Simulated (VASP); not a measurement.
Wanted: the native input for a VASP 6.6.1 run.

```yaml
Task: single point
Functional: PBEsol
Dispersion: D4
Potentials_or_basis: VASP PAW PBE potentials, release 64 (Te, Mo_sv)
Cutoff: 400 eV
k_mesh: 12 × 12 × 1
Occupations: gaussian, width 0.03 eV
Spin: no spin polarisation
Dipole_correction: yes
Further_INCAR_settings: ALGO = Normal; EDIFF = 1e-06; NBANDS = 20; NELMDL = -8
```

The structure of Te2Mo lies in POSCAR:

```
Te2Mo
1.0
    3.4622448037      0.0000000000      0.0000000000
   -1.7311224018      2.9983919541      0.0000000000
    0.0000000000      0.0000000000     31.0400000020
Te Mo
2 1
Direct
    0.6666666667      0.3333333333      0.2255042567
    0.6666666667      0.3333333333      0.3421503824
    0.3333333333      0.6666666667      0.2838273196
```

These files were run (other wordings do the same):

INCAR

```
PREC = Accurate
ENCUT = 400
EDIFF = 1E-6
ISMEAR = 0
SIGMA = 0.03
LREAL = False
LASPH = True
NELM = 120
ALGO = Normal
ISIF = 2
LWAVE = False
LCHARG = False
LDIPOL = True
IDIPOL = 3
DIPOL = 0.5 0.5 0.284
GGA = PS
IVDW = 13
NBANDS = 20
GGA_COMPAT = False
NELMDL = -8
```

KPOINTS

```
Automatic mesh
0
Gamma
  12 12 1
```

Potentials or basis: VASP PAW PBE potentials, release 64 (Te, Mo_sv).

Command:

```console
$ cat potpaw_PBE.64/Te/POTCAR potpaw_PBE.64/Mo_sv/POTCAR > POTCAR
$ mpirun -np 1 vasp_std > vasp.out
```

Results of the run:

The largest force is 0.029 eV/Å and the band gap on the k mesh is 1.27 eV. The dispersion energy per atom is -0.229 eV.

Caveat: the PAW data sets were made with another functional, which shifts forces and pressure a little; spin-orbit coupling is left out, which moves the levels of the heavy elements.

Wall time 2.7 min on 1 thread of Intel Xeon 8481C (shared host), peak memory 0.37 GiB.
